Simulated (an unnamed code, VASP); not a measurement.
As: VASP beside the unnamed code

```
As
1.0
     4.75927    0.00000    0.00000
     0.00000    3.59756    0.00000
     0.00000    0.00000   28.27037
As
4
Cartesian
  0.3518 0.0000 10.6826
  2.0279 1.7988 10.6826
  2.7314 1.7988 8.3174
  4.4075 0.0000 8.3174
```

Change from the starting cell: hydrostatic strain -1.0%.

Alike in both runs: task single point; functional r2SCAN; k mesh 6 × 8 × 1; no spin polarisation.

```csv
,VASP,unnamed code
version,VASP 6.6.1,unnamed code
potentials or method,"VASP PAW PBE potentials, release 64 (As)","plane waves, PAW"
plane-wave cutoff (eV),520,500
occupations,"gaussian, width 0.01 eV",fixed
valence electrons in the cell,20,60
```

The unnamed code gave:

* gap on the k mesh at the Fermi level (eV): 1.02
* rms of the force components (eV/Å): 0.003

Q: Which values does VASP return?

A: gap on the k mesh at the Fermi level (eV): 1.02; rms of the force components (eV/Å): 0.022.

VASP's potentials were made for PBE, not for r2SCAN. Atom by atom the forces differ by 0.022 eV/Å (rms over components). VASP's potentials hold 20 valence electrons a cell and the unnamed code's 60, so a difference there can come from the potentials and not from the codes.

Cost of the runs:

|  | VASP | unnamed code |
| --- | --- | --- |
| wall time | not given | 17 s |
| run on | 1 core | 4 threads |
| processor | Intel Xeon 8259CL | Intel Xeon Platinum 8375C (Ice Lake) |
| launch command | `mpirun -np 1 vasp_std > vasp.out` | `dft run input.yaml --threads 4 --pin off --max-ram 5529MiB --backend cpu --events-out ev --progress --plain --runs-dir out` |

Each time is that of a single run on a shared host, so it is rough. A run may also have computed things that aren't shown. The unnamed code was a development build.
